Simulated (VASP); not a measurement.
Mg2O:

```xyz
6
Lattice="5.0697 0.0000 0.0000 0.0000 5.0697 0.0000 0.0000 0.0000 3.0936" Properties=species:S:1:pos:R:3 pbc="T T T"
Mg    1.4983    1.4983    0.0000
Mg    3.5714    3.5714    0.0000
Mg    4.0332    1.0366    1.5468
Mg    1.0366    4.0332    1.5468
O     0.0000    0.0000    0.0000
O     2.5349    2.5349    1.5468
```

The cell was generated, and may not be a known phase.

- Program: VASP 6.6.1
- Task: relaxation of cell and atoms
- Functional: PBE
- Potentials or basis: VASP PAW PBE potentials, release 64 (Mg, O)
- Cutoff: 600 eV
- k mesh: 3 × 3 × 5
- Occupations: gaussian, width 0.2 eV
- Spin: no spin polarisation

At the start: pressure 6.5 GPa; volume 13.25 Å³/atom.

**Question.** How do energy, volume and symmetry change on relaxing?

**Answer.** Over 4 steps the energy falls by 23.9 meV/atom and the volume is 14.29 Å³/atom (+7.9 %); space group P4_2/mnm (No. 136, to 0.1 Å) before and after.

Step by step:
| step | energy change (eV) | largest force (eV/Å) | pressure (GPa) | volume (Å³) |
| --- | --- | --- | --- | --- |
| 1 | 0.0000 | 0.2295 | 6.54 | 79.51 |
| 2 | -0.1413 | 0.0414 | -0.18 | 85.89 |
| 3 | -0.1413 | 0.0398 | -0.24 | 85.95 |
| 4 | -0.1436 | 0.0212 | -0.10 | 85.76 |

Final structure:
```
Mg O
1.0
     5.23970    0.00000    0.00000
     0.00000    5.23970    0.00000
     0.00000    0.00000    3.12388
Mg O
4 2
Direct
  0.29370 0.29370 0.00000
  0.70630 0.70630 0.00000
  0.79370 0.20630 0.50000
  0.20630 0.79370 0.50000
  0.00000 0.00000 0.00000
  0.50000 0.50000 0.50000
```

Caveat: the k points lie up to 0.40 Å⁻¹ apart in the final cell.

Run time: the PBE cell relaxation behind this (6 atoms in its input) needed 70 s on one MPI rank of Intel Xeon 8481C. Launch command: `mpirun -np 1 vasp_std > vasp.out`. The host was shared with other jobs, which can slow a run.
